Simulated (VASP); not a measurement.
**C: single point with PBEsol+D3(BJ)**

Crystal: C.

```
C
1.0
     1.22905    0.70959    3.28297
    -1.22905    0.70959    3.28297
     0.00000   -1.41918    3.28297
C
2
Direct
  0.17920 0.17920 0.15101
  0.82080 0.82080 0.84899
```

This cell differs from its parent crystal: atoms displaced along several vibrational modes.

```yaml
Program: VASP 6.6.1
Task: single point
Functional: PBEsol
Dispersion: D3(BJ)
Potentials_or_basis: VASP PAW PBE potentials, release 64 (C)
Cutoff: 520 eV
k_mesh: 15 × 15 × 15
Occupations: gaussian, width 0.05 eV
Spin: no spin polarisation
Dipole_correction: no
Further_INCAR_settings: ALGO = Normal; EDIFF = 1e-07; NBANDS = 11
```

| Quantity | Value |
| --- | --- |
| Pressure | 3.2 GPa |
| Largest force | 4.059 eV/Å |
| Dispersion energy per atom | -0.113 eV |

Forces on the atoms (eV/Å):
```
C    0.000 -3.934 -0.999
C    0.000  3.934  0.999
```

Stress tensor (GPa, compression positive):
```
13.74  0.00  0.00
 0.00 -3.62 -2.25
 0.00 -2.25 -0.41
```

Wall time 98 s on 1 thread of Intel(R) Xeon(R) 6975P-C (Granite Rapids), with other jobs on the host, peak memory 0.27 GiB.

Caveat: the cell differs from its parent crystal (atoms displaced along several vibrational modes); the stress differs along the axes, from -4 to 14 GPa; the PAW data sets were made with another functional, which shifts forces and pressure a little.
